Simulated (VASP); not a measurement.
Here is a VASP 6.6.1 calculation.

File INCAR:

```
SYSTEM = Na
  PREC = Accurate
  ENCUT = 600
  EDIFF = 1E-6
  ISMEAR = 0
  SIGMA = 0.1
  LREAL = .FALSE.
  LASPH = .TRUE.
  NELM = 80
  ALGO = Fast
  ISIF = 3
  LWAVE = .FALSE.
  LCHARG = .FALSE.
  GGA = PE
  IBRION = 2
  NSW = 80
  EDIFFG = -0.01
```

File KPOINTS:

```
Automatic mesh
0
G
  14 14 14
  0 0 0
```

Contents of POSCAR:

```
Na
1.0
    0.0000000000      2.6407232948      2.6407232948
    2.6407232948      0.0000000000      2.6407232948
    2.6407232948      2.6407232948      0.0000000000
Na
1
Direct
    0.0000000000      0.0000000000      0.0000000000
```

Potentials or basis: VASP PAW PBE potentials, release 64 (Na_pv).

The run is started by

```console
$ cat potpaw_PBE.64/Na_pv/POTCAR > POTCAR
$ mpirun -np 1 vasp_std > vasp.out
```

**Question.** Predict the band gap on the k mesh.

**Answer.** Zero (an odd number of electrons rules out a gap without spin polarisation).

**Question.** Estimate the space group after relaxing (to 0.1 Å).

**Answer.** Fm-3m (No. 225).

**Question.** Predict the relaxed cell.

**Answer.** a = 3.737 Å, b = 3.737 Å, c = 3.737 Å, α = 60.00°, β = 60.00°, γ = 60.00°.

Final structure:
```
Na
1.0
     0.00000    2.64223    2.64223
     2.64223    0.00000    2.64223
     2.64223    2.64223    0.00000
Na
1
Direct
  0.00000 0.00000 0.00000
```

Cost: the PBE cell relaxation behind this took 18 s of wall time on one MPI rank of AMD EPYC 9R45 (Zen 5). The host was shared, so the time is rough.
